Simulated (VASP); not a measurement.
# Hf2ZrSe6 (P-3m1) in VASP: notebook

Hf2ZrSe6 is run at these levels: PBE; tasks: single point.

Program: VASP 6.6.1. These are calculated values, not measurements. Logs are shortened: lines on timing, memory, paths and dates and some standing lists are left out, and cuts for length are marked.

## 1. The cell of the first run

Symmetry: P-3m1, No. 164, trigonal system. The conventional cell has a = 3.781 Å, b = 3.781 Å, c = 20.990 Å, α = 90.00°, β = 90.00°, γ = 120.00°. Within 3.6 Å of Zr (site symmetry -3m) lie 6 Se at 2.70 Å. Within 3.5 Å of Hf (site symmetry 3m) lie 6 Se at 2.69 Å. Se (site symmetry 3m) has 3 Hf at 2.69 Å within 3.5 Å. Se (site symmetry 3m) has 3 Hf at 2.69 Å within 3.5 Å. Within 3.6 Å of Se (site symmetry 3m) lie 3 Zr at 2.70 Å.

## 2. Single point, PBE

Input file INCAR:

```
PREC     = Accurate       # precision mode
ENCUT    = 500            # plane-wave cutoff, eV
EDIFF    = 1E-6           # SCF threshold, eV
ISMEAR   = 0              # smearing method
SIGMA    = 0.1            # smearing width, eV
LREAL    = False          # projectors in reciprocal space
LASPH    = True           # aspherical terms in the spheres
NELM     = 120            # most SCF steps
ALGO     = Normal         # electronic algorithm
ISIF     = 2              # what is computed and relaxed
LWAVE    = False          # write WAVECAR
LCHARG   = False          # write CHGCAR
GGA      = PE             # functional
NBANDS   = 44             # bands
GGA_COMPAT= False
```

Input file KPOINTS:

```
regular mesh
0
Gamma
  6 6 1
```

Input file POSCAR:

```
Hf2ZrSe6
1.0
    3.7813747780      0.0000000000      0.0000000000
   -1.8906873890      3.2747666190      0.0000000000
    0.0000000000      0.0000000000     20.9900521000
Zr Hf Se
1 2 6
Direct
    0.0000000000      0.0000000000      0.0000000000
    0.0000000000      0.0000000000      0.3320960000
    0.0000000000      0.0000000000      0.6679040000
    0.6666666667      0.3333333333      0.2571820000
    0.6666666667      0.3333333333      0.5929890000
    0.6666666667      0.3333333333      0.9242050000
    0.3333333333      0.6666666667      0.0757950000
    0.3333333333      0.6666666667      0.4070110000
    0.3333333333      0.6666666667      0.7428180000
```

Potentials or basis: VASP PAW PBE potentials, release 64 (Zr_sv, Hf_pv, Se).

On the command line:

```sh
$ cat potpaw_PBE.64/Zr_sv/POTCAR potpaw_PBE.64/Hf_pv/POTCAR potpaw_PBE.64/Se/POTCAR > POTCAR
$ mpirun -np 1 vasp_std > vasp.out
```

OUTCAR:

```text
PREC = Accurate
   ENCUT = 500
   EDIFF = 1E-6
   ISMEAR = 0
   LREAL = False
   LASPH = True
   NELM = 120
   ISIF = 2
   GGA = PE

 ion  position               nearest neighbor table
   1  0.000  0.000  0.000-   6 2.70   7 2.70   6 2.70   7 2.70   6 2.70   7 2.70
   2  0.000  0.000  0.332-   4 2.69   4 2.69   4 2.69   8 2.69   8 2.69   8 2.69
   3  0.000  0.000  0.668-   9 2.69   9 2.69   9 2.69   5 2.69   5 2.69   5 2.69
   4  0.667  0.333  0.257-   2 2.69   2 2.69   2 2.69
   5  0.667  0.333  0.593-   3 2.69   3 2.69   3 2.69
   6  0.667  0.333  0.924-   1 2.70   1 2.70   1 2.70
   7  0.333  0.667  0.076-   1 2.70   1 2.70   1 2.70
   8  0.333  0.667  0.407-   2 2.69   2 2.69   2 2.69
   9  0.333  0.667  0.743-   3 2.69   3 2.69   3 2.69

  LATTYP: Found a hexagonal cell.
 ALAT       =     3.7813747780
 C/A-ratio  =     5.5509049836

  Lattice vectors:

 A1 = (   3.7813747780,   0.0000000000,   0.0000000000)
 A2 = (  -1.8906873890,   3.2747666190,   0.0000000000)
 A3 = (   0.0000000000,   0.0000000000,  20.9900521000)

Analysis of symmetry for initial positions (statically):
=====================================================================
 Subroutine PRICEL returns:
 Original cell was already a primitive cell.

 Routine SETGRP: Setting up the symmetry group for a
 hexagonal supercell.

 Subroutine GETGRP returns: Found 12 space group operations
 (whereof 12 operations were pure point group operations)
 out of a pool of 24 trial point group operations.

The static configuration has the point symmetry D_3d.

Analysis of symmetry for dynamics (positions and initial velocities):
=====================================================================
 Subroutine PRICEL returns:
 Original cell was already a primitive cell.

 Routine SETGRP: Setting up the symmetry group for a
 hexagonal supercell.

 Subroutine GETGRP returns: Found 12 space group operations
 (whereof 12 operations were pure point group operations)
 out of a pool of 24 trial point group operations.

The dynamic configuration has the point symmetry D_3d.

 Subroutine INISYM returns: Found 12 space group operations
 (whereof 12 operations are pure point group operations),
 and found     1 'primitive' translations

----------------------------------------------------------------------------------------

                                     Primitive cell

  volume of cell :     259.9223

  direct lattice vectors                    reciprocal lattice vectors
     3.781374778  0.000000000  0.000000000     0.264454083  0.152682636  0.000000000
    -1.890687389  3.274766619  0.000000000     0.000000000  0.305365272  0.000000000
     0.000000000  0.000000000 20.990052100     0.000000000  0.000000000  0.047641616

  length of vectors
     3.781374778  3.781374778 20.990052100     0.305365272  0.305365272  0.047641616

  position of ions in fractional coordinates (direct lattice)
     0.000000000  0.000000000  0.000000000
     0.000000000  0.000000000  0.332096000
     0.000000000  0.000000000  0.667904000
     0.666666667  0.333333333  0.257182000
     0.666666667  0.333333333  0.592989000
     0.666666667  0.333333333  0.924205000
     0.333333333  0.666666667  0.075795000
     0.333333333  0.666666667  0.407011000
     0.333333333  0.666666667  0.742818000

  ion indices of the primitive-cell ions
   primitive index   ion index
                 1           1
                 2           2
                 3           3
                 4           4
                 5           5
                 6           6
                 7           7
                 8           8
                 9           9

----------------------------------------------------------------------------------------

 KPOINTS: regular mesh

Automatic generation of k-mesh.
 Grid dimensions read from file:
 generate k-points for:    6    6    1

 Generating k-lattice:

  Cartesian coordinates                     Fractional coordinates (reciprocal lattice)
     0.044075681  0.025447106  0.000000000     0.166666667 -0.000000000  0.000000000
     0.000000000  0.050894212  0.000000000     0.000000000  0.166666667  0.000000000
     0.000000000  0.000000000  0.047641616     0.000000000  0.000000000  1.000000000

  Length of vectors
     0.050894212  0.050894212  0.047641616

  Shift w.r.t. Gamma in fractional coordinates (k-lattice)
     0.000000000  0.000000000  0.000000000

 Subroutine IBZKPT returns following result:
 ===========================================

 Found      7 irreducible k-points:

 Following reciprocal coordinates:
            Coordinates               Weight
  0.000000  0.000000  0.000000      1.000000
  0.166667  0.000000  0.000000      6.000000
  0.333333  0.000000  0.000000      6.000000
  0.500000  0.000000  0.000000      3.000000
  0.166667  0.166667  0.000000      6.000000
  0.333333  0.166667  0.000000     12.000000
  0.333333  0.333333  0.000000      2.000000
   k-points           NKPTS =      7   k-points in BZ     NKDIM =      7   number of bands    NBANDS=     44
   number of dos      NEDOS =    301   number of ions     NIONS =      9
   total plane-waves  NPLWV = 125440
   dimension x,y,z NGX =    28 NGY =   28 NGZ =  160
   dimension x,y,z NGXF=    56 NGYF=   56 NGZF=  320
   ions per type =               1   2   6
   NGX,Y,Z   is equivalent  to a cutoff of  12.31, 12.31, 12.67 a.u.
   NGXF,Y,Z  is equivalent  to a cutoff of  24.62, 24.62, 25.34 a.u.
 SYSTEM =  unknown system
   PREC   = accura    normal or accurate (medium, high low for compatibility)
   ISTART =      0    job   : 0-new  1-cont  2-samecut
   ICHARG =      2    charge: 1-file 2-atom 10-const
   ISPIN  =      1    spin polarized calculation?
   LNONCOLLINEAR =      F non collinear calculations
   LSORBIT =      F    spin-orbit coupling
   LASPH  =      T    aspherical Exc in radial PAW
   ENCUT  =  500.0 eV  36.75 Ry    6.06 a.u.   6.89  6.89 38.27*2*pi/ulx,y,z
   NELM   =    120;   NELMIN=  2; NELMDL= -5     # of ELM steps
   EDIFF  = 0.1E-05   stopping-criterion for ELM
   LREAL  =      F    real-space projection
   EDIFFG = 0.1E-04   stopping-criterion for IOM
   NSW    =      0    number of steps for IOM
   IBRION =     -1    ionic relax: 0-MD 1-quasi-New 2-CG
   NFREE  =      0    steps in history (QN), initial steepest desc. (CG)
   ISIF   =      2    stress and relaxation
   ISYM   =      2    0-nonsym 1-usesym 2-fastsym
   POTIM  = 0.5000    time-step for ionic-motion
   TEBEG  =    0.0;   TEEND  =   0.0 temperature during run
   PSTRESS=    0.0 pullay stress
   NELECT =      68.0000    total number of electrons
   NUPDOWN=      -1.0000    fix difference up-down
   EMIN   =  10.00;   EMAX   =-10.00  energy-range for DOS
   EFERMI =   0.00;   METHOD = LEGACY
   ISMEAR =     0;   SIGMA  =   0.10  broadening in eV -4-tet -1-fermi 0-gaus
   EFERMI_NEDOS =   21; number of points for ismear=-14 and -15
   IALGO  =     38    algorithm
   IMIX   =      4    mixing-type and parameters
     AMIX     =   0.40;   BMIX     =  1.00
     AMIX_MAG =   1.60;   BMIX_MAG =  1.00
  volume/ion in A,a.u.               =      28.88       194.89
  Fermi-wavevector in a.u.,A,eV,Ry     =   1.047040  1.978619 14.915968  1.096293
  Thomas-Fermi vector in A             =   2.181903
   LORBIT       =      0    0 simple, 1 ext, 2 COOP (PROOUT), +10 PAW based schemes
   GGA     = PE    functional components
   LHFCALC =     F    Hartree Fock is set to
   AEXX    =    0.0000 exact exchange contribution
   IVDW    =     0    specifies the selected vdW correction
   LEPSILON=     F    determine dielectric tensor
   LRPA    =     F    only Hartree local field effects (RPA)
 non-spin polarized calculation
 Gauss-broadening in eV      SIGMA  =   0.10
  energy-cutoff  :      500.00
  volume of cell :      259.92
 maximum number of plane-waves:      6618
 NGX is ok and might be reduce to    28

 number of electron      68.0000002 magnetization

 Free energy of the ion-electron system (eV)
  ---------------------------------------------------
  ext. energy  EPLUGINS =         0.00000000
  ---------------------------------------------------
  free energy    TOTEN  =       -61.50908611 eV

  energy without entropy =      -61.50898757  energy(sigma->0) =      -61.50903684

 E-fermi :   2.5882     XC(G=0):  -8.7511

 val. band max:        2.3785631746   @ k =   0.0000   0.0000   0.0000
 cond. band min:       2.8018876109   @ k =   0.5000   0.0000   0.0000
 fundamental gap:      0.4233244363
 Fermi energy:         2.5881927278

 k-point     1 :       0.0000    0.0000    0.0000
  band No.  band energies     occupation
      1     -47.1090      2.00000
      2     -28.9704      2.00000
      3     -28.9704      2.00000
      4     -28.9022      2.00000
      5     -28.9022      2.00000
      6     -28.9022      2.00000
[... 36 lines left out ...]
     43       4.3307      0.00000
     44       6.5493      0.00000

 k-point     2 :       0.1667    0.0000    0.0000
  band No.  band energies     occupation
      1     -47.1059      2.00000
      2     -28.9643      2.00000
      3     -28.9643      2.00000
      4     -28.9320      2.00000
      5     -28.9320      2.00000
      6     -28.9089      2.00000
[... 36 lines left out ...]
     43       5.0489      0.00000
     44       5.9934      0.00000

 k-point     3 :       0.3333    0.0000    0.0000
  band No.  band energies     occupation
      1     -47.0997      2.00000
      2     -28.9912      2.00000
      3     -28.9912      2.00000
      4     -28.9516      2.00000
      5     -28.9516      2.00000
      6     -28.9224      2.00000
[... 36 lines left out ...]
     43       5.5796      0.00000
     44       6.5207      0.00000

 k-point     4 :       0.5000    0.0000    0.0000
  band No.  band energies     occupation
      1     -47.0966      2.00000
      2     -29.0203      2.00000
      3     -29.0203      2.00000
      4     -28.9455      2.00000
      5     -28.9455      2.00000
      6     -28.9292      2.00000
[... 36 lines left out ...]
     43       5.6469      0.00000
     44       7.2251      0.00000

 k-point     5 :       0.1667    0.1667    0.0000
  band No.  band energies     occupation
      1     -47.1013      2.00000
      2     -28.9706      2.00000
      3     -28.9706      2.00000
      4     -28.9552      2.00000
      5     -28.9552      2.00000
      6     -28.9246      2.00000
[... 36 lines left out ...]
     43       5.6434      0.00000
     44       6.1211      0.00000

 k-point     6 :       0.3333    0.1667    0.0000
  band No.  band energies     occupation
      1     -47.0966      2.00000
      2     -29.0049      2.00000
      3     -29.0049      2.00000
      4     -28.9467      2.00000
      5     -28.9467      2.00000
      6     -28.9437      2.00000
[... 36 lines left out ...]
     43       5.5821      0.00000
     44       6.3650      0.00000

 k-point     7 :       0.3333    0.3333    0.0000
  band No.  band energies     occupation
      1     -47.0951      2.00000
      2     -28.9838      2.00000
      3     -28.9838      2.00000
      4     -28.9838      2.00000
      5     -28.9838      2.00000
      6     -28.9427      2.00000
[... 36 lines left out ...]
     43       5.2573      0.00000
     44       6.7121      0.00000

------------------------ aborting loop because EDIFF is reached ----------------------------------------

  FORCE on cell =-STRESS in cart. coord.  units (eV):
  Direction    XX          YY          ZZ          XY          YZ          ZX
  --------------------------------------------------------------------------------------
  -------------------------------------------------------------------------------------
  Total        0.0385745      0.0385745     -0.3821308      0.0000000      0.0000000     -0.0000000
  in kB        0.2377754      0.2377754     -2.3554777      0.0000000      0.0000000     -0.0000000
  external PRESSURE =      -0.6266423 kB  Pullay stress =       0.0000000 kB

 VOLUME and BASIS-vectors are now :
 -----------------------------------------------------------------------------
  energy-cutoff  :      500.00
  volume of cell :      259.92
      direct lattice vectors                 reciprocal lattice vectors
     3.781374778  0.000000000  0.000000000     0.264454083  0.152682636  0.000000000
    -1.890687389  3.274766619  0.000000000     0.000000000  0.305365272  0.000000000
     0.000000000  0.000000000 20.990052100     0.000000000  0.000000000  0.047641616

 POSITION                                       TOTAL-FORCE (eV/Angst)
 -----------------------------------------------------------------------------------
      0.00000      0.00000      0.00000        -0.000000      0.000000      0.000000
      0.00000      0.00000      6.97071        -0.000000      0.000000      0.000505
      0.00000      0.00000     14.01934         0.000000     -0.000000     -0.000505
      1.89069      1.09159      5.39826         0.000000      0.000000      0.061084
      1.89069      1.09159     12.44687         0.000000     -0.000000      0.061082
      1.89069      1.09159     19.39911         0.000000     -0.000000      0.001294
     -0.00000      2.18318      1.59094        -0.000000      0.000000     -0.001294
     -0.00000      2.18318      8.54318        -0.000000      0.000000     -0.061082
     -0.00000      2.18318     15.59179        -0.000000     -0.000000     -0.061084
 -----------------------------------------------------------------------------------
    total drift:                               -0.000000      0.000000      0.000000

  FREE ENERGIE OF THE ION-ELECTRON SYSTEM (eV)
  ---------------------------------------------------
  free  energy   TOTEN  =       -61.5090861066 eV

  energy  without entropy=      -61.5089875654  energy(sigma->0) =      -61.50903684
```

It took 1.9 min on 1 thread of Oxide Virtual Turin-like, shared host; peak memory 0.34 GiB.

Results:

| Quantity | Value |
| --- | --- |
| Free energy | -61.5091 eV |
| Pressure | -0.1 GPa |
| Largest force | 0.061 eV/Å |
| Band gap on the k mesh | 0.42 eV (least direct gap 1.10 eV) |

Forces on the atoms (eV/Å):
```
Zr   0.000  0.000  0.000
Hf   0.000  0.000  0.001
Hf   0.000  0.000 -0.001
Se   0.000  0.000  0.061
Se   0.000  0.000  0.061
Se   0.000  0.000  0.001
Se   0.000  0.000 -0.001
Se   0.000  0.000 -0.061
Se   0.000  0.000 -0.061
```

Levels at points of the mesh, in eV from the valence-band top:
```csv
k point,band 32,band 33,band 34,band 35,band 36,band 37
"(0.00, 0.00, 0.00)",-0.04,0.00,0.00,1.10,1.10,1.45
"(0.50, 0.00, 0.00)",-1.22,-1.18,-1.05,0.42,0.59,0.65
```

Caveat: semilocal functionals underestimate gaps, and a narrow one can read as zero; spin-orbit coupling is left out, which moves the levels of the heavy elements; this functional lacks dispersion, which binds layers or chains, so the pressure and a relaxed spacing across them are unreliable. A k mesh can miss the band edges.

## 3. Single point, PBE

Input file INCAR:

```
SYSTEM = Hf2ZrSe6
PREC     = Accurate       ! precision mode
ENCUT    = 500            ! plane-wave cutoff, eV
EDIFF    = 1E-6           ! SCF threshold, eV
ISMEAR   = 0              ! smearing method
SIGMA    = 0.01           ! smearing width, eV
LREAL    = .FALSE.        ! projectors in reciprocal space
LASPH    = .TRUE.         ! aspherical terms in the spheres
NELM     = 120            ! most SCF steps
ALGO     = Normal         ! electronic algorithm
ISIF     = 2              ! what is computed and relaxed
LWAVE    = .FALSE.        ! write WAVECAR
LCHARG   = .FALSE.        ! write CHGCAR
GGA      = PE             ! functional
NBANDS   = 44             ! bands
GGA_COMPAT= .FALSE.
```

Input file KPOINTS:

```
Automatic mesh
0
G
  12 12 2
  0 0 0
```

Input file POSCAR:

```
Hf2ZrSe6
1.0
    3.7812675650      0.0000000000      0.0000000000
   -1.8906337825      3.2746737698      0.0000000000
    0.0000000000      0.0000000000     20.9912081318
Zr Hf Se
1 2 6
Direct
    0.0000000000      0.0000000000      0.0000000000
    0.0000000000      0.0000000000      0.3321111447
    0.0000000000      0.0000000000      0.6678888553
    0.6666666667      0.3333333333      0.2572112380
    0.6666666667      0.3333333333      0.5929880287
    0.6666666667      0.3333333333      0.9242141165
    0.3333333333      0.6666666667      0.0757858835
    0.3333333333      0.6666666667      0.4070119713
    0.3333333333      0.6666666667      0.7427887620
```

Potentials or basis: VASP PAW PBE potentials, release 64 (Zr_sv, Hf_pv, Se).

On the command line:

```sh
$ cat potpaw_PBE.64/Zr_sv/POTCAR potpaw_PBE.64/Hf_pv/POTCAR potpaw_PBE.64/Se/POTCAR > POTCAR
$ mpirun -np 1 vasp_std > vasp.out
```

It took 7.5 min on 1 thread of Oxide Virtual Turin-like, shared host; peak memory 0.55 GiB.

Results (log left out):

- Free energy: -61.5684 eV
- Pressure: -0.2 GPa
- Largest force: 0.045 eV/Å
- Band gap on the k mesh: 0.43 eV (least direct gap 1.11 eV)

Forces in eV/Å, atoms in the order of the input:
```
Zr   0.000  0.000  0.000
Hf   0.000  0.000  0.000
Hf   0.000  0.000  0.000
Se   0.000  0.000  0.045
Se   0.000  0.000  0.045
Se   0.000  0.000 -0.017
Se   0.000  0.000  0.017
Se   0.000  0.000 -0.045
Se   0.000  0.000 -0.045
```

Levels at points of the mesh, in eV from the valence-band top:
```
           k point  band 32  band 33  band 34  band 35  band 36  band 37
(0.00, 0.00, 0.00)    -0.04     0.00     0.00     1.11     1.11     1.46
(0.50, 0.00, 0.00)    -1.22    -1.18    -1.05     0.44     0.61     0.66
(0.00, 0.00, 0.50)    -0.03     0.00     0.00     1.11     1.11     1.46
(0.50, 0.00, 0.50)    -1.21    -1.19    -1.05     0.43     0.61     0.66
```

Caveat: semilocal functionals underestimate gaps, and a narrow one can read as zero; spin-orbit coupling is left out, which moves the levels of the heavy elements; this functional lacks dispersion, which binds layers or chains, so the pressure and a relaxed spacing across them are unreliable. A k mesh can miss the band edges.
